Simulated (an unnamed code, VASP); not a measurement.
**One calculation of TiO2, two programs**

INCAR

```
SYSTEM = TiO2
PREC     = Accurate       ! precision mode
ENCUT    = 600            ! plane-wave cutoff, eV
EDIFF    = 1E-6           ! SCF threshold, eV
ISMEAR   = 0              ! smearing method
SIGMA    = 0.01           ! smearing width, eV
LREAL    = .FALSE.        ! projectors in reciprocal space
LASPH    = .TRUE.         ! aspherical terms in the spheres
NELM     = 120            ! most SCF steps
ALGO     = Normal         ! electronic algorithm
ISIF     = 2              ! what is computed and relaxed
LWAVE    = .FALSE.        ! write WAVECAR
LCHARG   = .FALSE.        ! write CHGCAR
GGA      = PE             ! functional
NBANDS   = 33             ! bands
GGA_COMPAT= .FALSE.
```

KPOINTS

```
regular mesh
0
G
  5 5 7
  0 0 0
```

Contents of POSCAR:

```
TiO2
1.0
    4.5922000000      0.0000000000      0.0000000000
    0.0000000000      4.5922000000      0.0000000000
    0.0000000000      0.0000000000      2.9574000000
Ti O
2 4
Direct
    0.0000000000      0.0000000000      0.0000000000
    0.5000000000      0.5000000000      0.5000000000
    0.3049599996      0.3049599996      0.0000000000
    0.1950400004      0.8049599996      0.5000000000
    0.6950400004      0.6950400004      0.0000000000
    0.8049599996      0.1950400004      0.5000000000
```

Input for the unnamed code:

```yaml
crystal:
  lattice:
    - [4.5922, 0.0, 0.0]
    - [0.0, 4.5922, 0.0]
    - [0.0, 0.0, 2.9574]
  atoms:
    - { symbol: Ti, position: [0.0, 0.0, 0.0] }
    - { symbol: Ti, position: [0.5, 0.5, 0.5] }
    - { symbol: O, position: [0.3049599995644789, 0.3049599995644789, 0.0] }
    - { symbol: O, position: [0.19504000043552108, 0.804959999564479, 0.5] }
    - { symbol: O, position: [0.695040000435521, 0.695040000435521, 0.0] }
    - { symbol: O, position: [0.804959999564479, 0.19504000043552108, 0.5] }
kpoints:
  mp_grid:
    grid: [5, 5, 7]
hamiltonian:
  xc: pbe
scf:
  occupations:
    method: fixed
output:
  optics:
    de: 0.1
    scissors: 1.5
    nscf_kmesh:
      grid: [6, 6, 9]
```

Alike in both runs: task single point; functional PBE; k mesh 5 × 5 × 7; no spin polarisation.

|  | VASP | unnamed code |
| --- | --- | --- |
| version | VASP 6.6.1 | unnamed code |
| potentials or method | VASP PAW PBE potentials, release 64 (Ti_sv, O), cutoff 600 eV | plane waves, PAW |
| occupations | gaussian, width 0.01 eV | fixed |
| valence electrons in the cell | 48 | 48 |

|  | VASP | unnamed code | unnamed code less VASP |
| --- | --- | --- | --- |
| gap on the k mesh at the Fermi level (eV) | 1.87 | 1.90 | +0.026 |
